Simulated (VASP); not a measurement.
# ZrO2 (Fm-3m) in VASP: notebook

The runs below take ZrO2 through single point, with PBE0, r2SCAN, PBE, HSE06.

Program: VASP 6.6.1. These are calculated values, not measurements. Logs are shortened: lines on timing, memory, paths and dates and some standing lists are left out, and cuts for length are marked.

### Step 1. The cell of the first run

The structure is cubic, space group Fm-3m (No. 225). Conventional cell: a = 5.089 Å, b = 5.089 Å, c = 5.089 Å, α = 90.00°, β = 90.00°, γ = 90.00°. Within 2.9 Å of Zr (site symmetry m-3m) lie 8 O at 2.20 Å. Within 2.9 Å of O (site symmetry -43m) lie 4 Zr at 2.20 Å and 6 O at 2.54 Å.

### Step 2. Single point, PBE0

POSCAR

```
ZrO2
1.0
    0.0000000000      2.5447135857      2.5447135857
    2.5447135857      0.0000000000      2.5447135857
    2.5447135857      2.5447135857      0.0000000000
Zr O
1 2
Direct
    0.0000000000      0.0000000000      0.0000000000
    0.2500000000      0.2500000000      0.2500000000
    0.7500000000      0.7500000000      0.7500000000
```

INCAR.step1

```
SYSTEM = ZrO2
ALGO = Normal ; EDIFF = 1E-5
ENCUT = 520 ; GGA = PE
GGA_COMPAT = .False. ; ISIF = 2
ISMEAR = 0 ; LASPH = .True.
LCHARG = .False. ; LREAL = .False.
LWAVE = .True. ; NBANDS = 19
NELM = 120 ; PREC = Accurate
SIGMA = 0.01
```

INCAR.step2

```
SYSTEM = ZrO2
AEXX = 0.25 ; ALGO = Normal
EDIFF = 1E-6 ; ENCUT = 520
GGA = PE ; GGA_COMPAT = .False.
ISIF = 2 ; ISMEAR = 0
ISTART = 1 ; LASPH = .True.
LCHARG = .False. ; LHFCALC = .True.
LREAL = .False. ; LWAVE = .False.
NBANDS = 19 ; NELM = 120
PREC = Accurate ; PRECFOCK = Normal
SIGMA = 0.01
```

KPOINTS

```
k-points
0
Gamma
  6 6 6
  0 0 0
```

Potentials or basis: VASP PAW PBE potentials, release 64 (Zr_sv, O).

Launch:

```bash
> cat potpaw_PBE.64/Zr_sv/POTCAR potpaw_PBE.64/O/POTCAR > POTCAR
> cp INCAR.step1 INCAR
> mpirun -np 1 vasp_std > vasp.out
> cp INCAR.step2 INCAR
> mpirun -np 1 vasp_std > vasp.out
```

OUTCAR:

```text
SYSTEM = ZrO2
   AEXX = 0.25
   EDIFF = 1E-6
   ENCUT = 520
   GGA = PE
   ISIF = 2
   ISMEAR = 0
   ISTART = 1
   LASPH = .True.
   LHFCALC = .True.
   LREAL = .False.
   NELM = 120
   PREC = Accurate
   PRECFOCK = Normal

 ion  position               nearest neighbor table
   1  0.000  0.000  0.000-   3 2.20   3 2.20   3 2.20   2 2.20   2 2.20   2 2.20   3 2.20   2 2.20

   2  0.250  0.250  0.250-   1 2.20   1 2.20   1 2.20   1 2.20
   3  0.750  0.750  0.750-   1 2.20   1 2.20   1 2.20   1 2.20

  LATTYP: Found a face centered cubic cell.
 ALAT       =     5.0894271714

  Lattice vectors:

 A1 = (   0.0000000000,   2.5447135857,   2.5447135857)
 A2 = (   2.5447135857,   0.0000000000,   2.5447135857)
 A3 = (   2.5447135857,   2.5447135857,   0.0000000000)

Analysis of symmetry for initial positions (statically):
=====================================================================
 Subroutine PRICEL returns:
 Original cell was already a primitive cell.

 Routine SETGRP: Setting up the symmetry group for a
 face centered cubic supercell.

 Subroutine GETGRP returns: Found 48 space group operations
 (whereof 48 operations were pure point group operations)
 out of a pool of 48 trial point group operations.

The static configuration has the point symmetry O_h .

Analysis of symmetry for dynamics (positions and initial velocities):
=====================================================================
 Subroutine PRICEL returns:
 Original cell was already a primitive cell.

 Routine SETGRP: Setting up the symmetry group for a
 face centered cubic supercell.

 Subroutine GETGRP returns: Found 48 space group operations
 (whereof 48 operations were pure point group operations)
 out of a pool of 48 trial point group operations.

The dynamic configuration has the point symmetry O_h .

 Subroutine INISYM returns: Found 48 space group operations
 (whereof 48 operations are pure point group operations),
 and found     1 'primitive' translations

----------------------------------------------------------------------------------------

                                     Primitive cell

  volume of cell :      32.9569

  direct lattice vectors                    reciprocal lattice vectors
     0.000000000  2.544713586  2.544713586    -0.196485767  0.196485767  0.196485767
[... 84 lines left out ...]
   NFREE  =      0    steps in history (QN), initial steepest desc. (CG)
   ISIF   =      2    stress and relaxation
   ISYM   =      3    0-nonsym 1-usesym 2-fastsym
   POTIM  = 0.5000    time-step for ionic-motion
   TEBEG  =    0.0;   TEEND  =   0.0 temperature during run
   PSTRESS=    0.0 pullay stress
   NELECT =      24.0000    total number of electrons
   NUPDOWN=      -1.0000    fix difference up-down
   EMIN   =  10.00;   EMAX   =-10.00  energy-range for DOS
   EFERMI =   0.00;   METHOD = LEGACY
   ISMEAR =     0;   SIGMA  =   0.01  broadening in eV -4-tet -1-fermi 0-gaus
   EFERMI_NEDOS =   21; number of points for ismear=-14 and -15
   IALGO  =     38    algorithm
   IMIX   =      1    mixing-type and parameters
     AMIX     =   0.40;   BMIX     =  1.00
     AMIX_MAG =   1.60;   BMIX_MAG =  1.00
  volume/ion in A,a.u.               =      10.99        74.13
  Fermi-wavevector in a.u.,A,eV,Ry     =   1.472865  2.783312 29.515553  2.169332
  Thomas-Fermi vector in A             =   2.587828
   LORBIT       =      0    0 simple, 1 ext, 2 COOP (PROOUT), +10 PAW based schemes
   GGA     = PE    functional components
   LHFCALC =     T    Hartree Fock is set to
   PRECFOCK=normal    Normal, Fast or Accurate (Low or Medium for compatibility)
   ENCUT4O =  -1.0   cutoff for four orbital integrals eV
   NKREDX  =     1    reduce k-point grid by
   NKREDY  =     1    reduce k-point grid by
   NKREDZ  =     1    reduce k-point grid by
   AEXX    =    0.2500 exact exchange contribution
   HFSCREEN=    0.0000 screening length (either q_TF or 0.3 A-1)
   HFSCREENC=   0.0000 screening length for correlation (either q_TF or 0.3 A-1)
   ENCUTFOCK=  -1.0 apply spherical cutoff to Coloumb kernel
   IVDW    =     0    specifies the selected vdW correction
   LEPSILON=     F    determine dielectric tensor
   LRPA    =     F    only Hartree local field effects (RPA)
 non-spin polarized calculation
 Gauss-broadening in eV      SIGMA  =   0.01
  energy-cutoff  :      520.00
  volume of cell :       32.96
 maximum number of plane-waves:       911
  NGX = 24; NGY = 24; NGZ = 24

 number of electron      23.9999991 magnetization

 Free energy of the ion-electron system (eV)
  ---------------------------------------------------
  ext. energy  EPLUGINS =         0.00000000
  ---------------------------------------------------
  free energy    TOTEN  =       -36.71534409 eV

  energy without entropy =      -36.71534409  energy(sigma->0) =      -36.71534409

 E-fermi :   5.9111     XC(G=0):  -9.2577

 val. band max:        5.8522728649   @ k =   0.5000   0.5000   0.0000
 cond. band min:      11.5799992007   @ k =   0.0000   0.0000   0.0000
 fundamental gap:      5.7277263358
 Fermi energy:         5.9110950698

 k-point     1 :       0.0000    0.0000    0.0000
  band No.  band energies     occupation
      1     -45.1542      2.00000
      2     -21.5386      2.00000
      3     -21.5386      2.00000
      4     -21.5386      2.00000
      5     -14.0844      2.00000
      6     -11.3652      2.00000
[... 329 lines left out ...]
      6     -11.9469      2.00000
[... 11 lines left out ...]
     18      20.9219      0.00000
     19      23.3464      0.00000

------------------------ aborting loop because EDIFF is reached ----------------------------------------

  FORCE on cell =-STRESS in cart. coord.  units (eV):
  Direction    XX          YY          ZZ          XY          YZ          ZX
  --------------------------------------------------------------------------------------
  -------------------------------------------------------------------------------------
  Total       -0.5051678     -0.5051678     -0.5051678     -0.0000000      0.0000000     -0.0000000
  in kB      -24.5583667    -24.5583667    -24.5583667     -0.0000000      0.0000000     -0.0000000
  external PRESSURE =     -24.5583667 kB  Pullay stress =       0.0000000 kB

 VOLUME and BASIS-vectors are now :
 -----------------------------------------------------------------------------
  energy-cutoff  :      520.00
  volume of cell :       32.96
      direct lattice vectors                 reciprocal lattice vectors
     0.000000000  2.544713586  2.544713586    -0.196485767  0.196485767  0.196485767
     2.544713586  0.000000000  2.544713586     0.196485767 -0.196485767  0.196485767
     2.544713586  2.544713586  0.000000000     0.196485767  0.196485767 -0.196485767

 POSITION                                       TOTAL-FORCE (eV/Angst)
 -----------------------------------------------------------------------------------
      0.00000      0.00000      0.00000         0.000000      0.000000      0.000000
      1.27236      1.27236      1.27236        -0.000000     -0.000000     -0.000000
      3.81707      3.81707      3.81707         0.000000      0.000000      0.000000
 -----------------------------------------------------------------------------------
    total drift:                                0.000000      0.000000      0.000000

  FREE ENERGIE OF THE ION-ELECTRON SYSTEM (eV)
  ---------------------------------------------------
  free  energy   TOTEN  =       -36.7153440864 eV

  energy  without entropy=      -36.7153440864  energy(sigma->0) =      -36.71534409
```

OUTCAR.step1:

```text
SYSTEM = ZrO2
   EDIFF = 1E-5
   ENCUT = 520
   GGA = PE
   ISIF = 2
   ISMEAR = 0
[... 567 lines left out ...]
      0.00000      0.00000      0.00000         0.000000      0.000000      0.000000
      1.27236      1.27236      1.27236         0.000000      0.000000      0.000000
      3.81707      3.81707      3.81707        -0.000000     -0.000000     -0.000000
 -----------------------------------------------------------------------------------
    total drift:                                0.000000      0.000000      0.000000

  FREE ENERGIE OF THE ION-ELECTRON SYSTEM (eV)
  ---------------------------------------------------
  free  energy   TOTEN  =       -28.5601691482 eV

  energy  without entropy=      -28.5601691482  energy(sigma->0) =      -28.56016915
```

Wall time 39 min (1 thread of Intel Xeon Platinum 8488C (Sapphire Rapids), shared host); peak memory 0.18 GiB.

Results:

```
Free energy            : -36.7153 eV
Pressure               : -2.5 GPa
Band gap on the k mesh : 5.73 eV (least direct gap 6.13 eV)
```

Levels at points of the mesh, in eV from the valence-band top:
```csv
k point,band 10,band 11,band 12,band 13,band 14,band 15
"(0.00, 0.00, 0.00)",-0.59,-0.59,-0.59,5.73,5.73,8.83
"(0.50, 0.00, 0.00)",-2.75,-1.83,-1.83,6.42,6.42,8.56
"(0.50, 0.50, 0.00)",-1.63,-1.63,0.00,6.13,7.29,8.27
```

Caveat: the PAW data sets were made with another functional, which shifts forces and pressure a little.

### Step 3. Single point, r2SCAN

POSCAR is that of step 2.

INCAR.step1

```
SYSTEM = ZrO2
PREC = Accurate ; ENCUT = 660
ISMEAR = 0 ; SIGMA = 0.01
LREAL = .FALSE. ; LASPH = .TRUE.
NELM = 120 ; NBANDS = 19
GGA = PE ; ALGO = Normal
EDIFF = 1E-5 ; LWAVE = .TRUE.
LCHARG = .FALSE. ; GGA_COMPAT = .FALSE.
```

INCAR.step2

```
SYSTEM = ZrO2
PREC = Accurate ; ENCUT = 660
EDIFF = 1E-6 ; ISMEAR = 0
SIGMA = 0.01 ; LREAL = .FALSE.
LASPH = .TRUE. ; NELM = 120
ALGO = Normal ; ISIF = 2
LWAVE = .FALSE. ; LCHARG = .FALSE.
METAGGA = R2SCAN ; LMIXTAU = .TRUE.
NBANDS = 19 ; ISTART = 1
GGA_COMPAT = .FALSE.
```

KPOINTS

```
regular mesh
0
G
  6 6 6
  0 0 0
```

Potentials or basis: VASP PAW PBE potentials, release 64 (Zr_sv, O).

Launch:

```bash
> cat potpaw_PBE.64/Zr_sv/POTCAR potpaw_PBE.64/O/POTCAR > POTCAR
> cp INCAR.step1 INCAR
> mpirun -np 1 vasp_std > vasp.out
> cp INCAR.step2 INCAR
> mpirun -np 1 vasp_std > vasp.out
```

OUTCAR:

```text
SYSTEM = ZrO2
   PREC = Accurate
   ENCUT = 660
   EDIFF = 1E-6
   ISMEAR = 0
   LREAL = .FALSE.
   LASPH = .TRUE.
   NELM = 120
   ISIF = 2
   METAGGA = R2SCAN
   ISTART = 1

 ion  position               nearest neighbor table
   1  0.000  0.000  0.000-   3 2.20   3 2.20   3 2.20   2 2.20   2 2.20   2 2.20   3 2.20   2 2.20

   2  0.250  0.250  0.250-   1 2.20   1 2.20   1 2.20   1 2.20
   3  0.750  0.750  0.750-   1 2.20   1 2.20   1 2.20   1 2.20

  LATTYP: Found a face centered cubic cell.
 ALAT       =     5.0894271714

  Lattice vectors:

 A1 = (   0.0000000000,   2.5447135857,   2.5447135857)
 A2 = (   2.5447135857,   0.0000000000,   2.5447135857)
 A3 = (   2.5447135857,   2.5447135857,   0.0000000000)

Analysis of symmetry for initial positions (statically):
=====================================================================
 Subroutine PRICEL returns:
 Original cell was already a primitive cell.

 Routine SETGRP: Setting up the symmetry group for a
 face centered cubic supercell.

 Subroutine GETGRP returns: Found 48 space group operations
[... 154 lines left out ...]
  free energy    TOTEN  =       -45.86607648 eV

  energy without entropy =      -45.86607648  energy(sigma->0) =      -45.86607648

 E-fermi :   6.9996     XC(G=0): -12.5338

 val. band max:        6.9158399787   @ k =   0.5000   0.5000   0.0000
 cond. band min:      10.7896648935   @ k =   0.0000   0.0000   0.0000
 fundamental gap:      3.8738249147
 Fermi energy:         6.9996160031

 k-point     1 :       0.0000    0.0000    0.0000
  band No.  band energies     occupation
      1     -42.6699      2.00000
      2     -19.7640      2.00000
      3     -19.7640      2.00000
      4     -19.7640      2.00000
      5     -12.2789      2.00000
      6      -9.7472      2.00000
[... 329 lines left out ...]
      6     -10.3189      2.00000
[... 11 lines left out ...]
     18      20.0120      0.00000
     19      22.7233      0.00000

------------------------ aborting loop because EDIFF is reached ----------------------------------------

  FORCE on cell =-STRESS in cart. coord.  units (eV):
  Direction    XX          YY          ZZ          XY          YZ          ZX
  --------------------------------------------------------------------------------------
  -------------------------------------------------------------------------------------
  Total       -0.0020013     -0.0020013     -0.0020013      0.0000000      0.0000000      0.0000000
  in kB       -0.0972941     -0.0972941     -0.0972941      0.0000000      0.0000000      0.0000000
  external PRESSURE =      -0.0972941 kB  Pullay stress =       0.0000000 kB

 VOLUME and BASIS-vectors are now :
 -----------------------------------------------------------------------------
  energy-cutoff  :      660.00
  volume of cell :       32.96
      direct lattice vectors                 reciprocal lattice vectors
     0.000000000  2.544713586  2.544713586    -0.196485767  0.196485767  0.196485767
     2.544713586  0.000000000  2.544713586     0.196485767 -0.196485767  0.196485767
     2.544713586  2.544713586  0.000000000     0.196485767  0.196485767 -0.196485767

 POSITION                                       TOTAL-FORCE (eV/Angst)
 -----------------------------------------------------------------------------------
      0.00000      0.00000      0.00000         0.000000     -0.000000     -0.000000
      1.27236      1.27236      1.27236         0.000000      0.000000      0.000000
      3.81707      3.81707      3.81707        -0.000000     -0.000000     -0.000000
 -----------------------------------------------------------------------------------
    total drift:                                0.000000     -0.000000      0.000000

  FREE ENERGIE OF THE ION-ELECTRON SYSTEM (eV)
  ---------------------------------------------------
  free  energy   TOTEN  =       -45.8660764821 eV

  energy  without entropy=      -45.8660764821  energy(sigma->0) =      -45.86607648
```

OUTCAR.step1:

```text
SYSTEM = ZrO2
   PREC = Accurate
   ENCUT = 660
   ISMEAR = 0
   LREAL = .FALSE.
   LASPH = .TRUE.
   NELM = 120
[... 565 lines left out ...]
      0.00000      0.00000      0.00000         0.000000      0.000000      0.000000
      1.27236      1.27236      1.27236         0.000000      0.000000      0.000000
      3.81707      3.81707      3.81707        -0.000000     -0.000000     -0.000000
 -----------------------------------------------------------------------------------
    total drift:                                0.000000     -0.000000      0.000000

  FREE ENERGIE OF THE ION-ELECTRON SYSTEM (eV)
  ---------------------------------------------------
  free  energy   TOTEN  =       -28.5706349505 eV

  energy  without entropy=      -28.5706349505  energy(sigma->0) =      -28.57063495
```

OSZICAR.step1:

```text
N       E                     dE             d eps       ncg     rms          rms(c)
DAV:   1     0.215136551170E+03    0.21514E+03   -0.16347E+04   608   0.156E+03
DAV:   2    -0.233529062101E+02   -0.23849E+03   -0.23197E+03   710   0.377E+02
DAV:   3    -0.345723490101E+02   -0.11219E+02   -0.11147E+02   848   0.791E+01
DAV:   4    -0.349018607970E+02   -0.32951E+00   -0.32846E+00   803   0.101E+01
DAV:   5    -0.349078375700E+02   -0.59768E-02   -0.59765E-02   765   0.136E+00    0.242E+01
DAV:   6    -0.286649570299E+02    0.62429E+01   -0.23252E+01   643   0.396E+01    0.841E+00
DAV:   7    -0.286021112846E+02    0.62846E-01   -0.99453E-01   750   0.777E+00    0.676E+00
DAV:   8    -0.285888275096E+02    0.13284E-01   -0.36171E-01   656   0.565E+00    0.287E+00
DAV:   9    -0.285694676667E+02    0.19360E-01   -0.56955E-02   652   0.214E+00    0.350E-01
DAV:  10    -0.285708302800E+02   -0.13626E-02   -0.61300E-03   708   0.743E-01    0.359E-01
DAV:  11    -0.285706062272E+02    0.22405E-03   -0.86687E-04   644   0.300E-01    0.436E-02
DAV:  12    -0.285706456475E+02   -0.39420E-04   -0.86239E-05   687   0.714E-02    0.637E-02
DAV:  13    -0.285706338271E+02    0.11820E-04   -0.39492E-05   612   0.519E-02    0.582E-03
DAV:  14    -0.285706349505E+02   -0.11234E-05   -0.41601E-06   370   0.209E-02
   1 F= -.28570635E+02 E0= -.28570635E+02  d E =-.179652-163
```

It took 56 s on 1 thread of Intel Xeon 8259CL, shared host; peak memory 0.18 GiB.

Results:

```
Free energy            : -45.8661 eV
Pressure               : 0.0 GPa
Band gap on the k mesh : 3.87 eV (least direct gap 4.28 eV)
```

Levels at points of the mesh, in eV from the valence-band top:
| k point | band 10 | band 11 | band 12 | band 13 | band 14 | band 15 |
| --- | --- | --- | --- | --- | --- | --- |
| (0.00, 0.00, 0.00) | -0.55 | -0.55 | -0.55 | 3.87 | 3.87 | 7.18 |
| (0.50, 0.00, 0.00) | -2.50 | -1.68 | -1.68 | 4.49 | 4.49 | 6.62 |
| (0.50, 0.50, 0.00) | -1.52 | -1.52 | 0.00 | 4.28 | 5.25 | 6.39 |

Caveat: the PAW data sets were made with another functional, which shifts forces and pressure a little. A k mesh can miss the band edges.

### Step 4. Single point, PBE

INCAR

```
SYSTEM = ZrO2
PREC = Accurate
ENCUT = 600
EDIFF = 1E-6
ISMEAR = 0
SIGMA = 0.01
LREAL = .FALSE.
LASPH = .TRUE.
NELM = 120
ALGO = Normal
ISIF = 2
LWAVE = .FALSE.
LCHARG = .TRUE.
GGA = PE
LELF = .TRUE.
LVHAR = .TRUE.
NBANDS = 19
GGA_COMPAT = .FALSE.
```

KPOINTS

```
Automatic mesh
0
G
  8 8 8
  0 0 0
```

POSCAR is that of step 3.

Launch:

```bash
> cat potpaw_PBE.64/Zr_sv/POTCAR potpaw_PBE.64/O/POTCAR > POTCAR
> mpirun -np 1 vasp_std > vasp.out
```

Run time: 25 s. Hardware: 1 thread of Intel Xeon 8259CL, shared host; peak memory 0.18 GiB.

The run converged. Its results:

* Free energy: -28.5657 eV
* Pressure: 3.9 GPa
* Band gap on the k mesh: 3.36 eV (least direct gap 3.80 eV)

Levels at points of the mesh, in eV from the valence-band top:
```csv
k point,band 10,band 11,band 12,band 13,band 14,band 15
"(0.00, 0.00, 0.00)",-0.53,-0.53,-0.53,3.36,3.36,6.58
"(0.50, 0.00, 0.00)",-2.47,-1.64,-1.64,4.00,4.00,6.09
"(0.50, 0.50, 0.00)",-1.51,-1.51,0.00,3.80,4.74,5.83
```

Caveat: the cell stands under pressure. A k mesh can miss the band edges.

(Continued in part 2 of 2.)
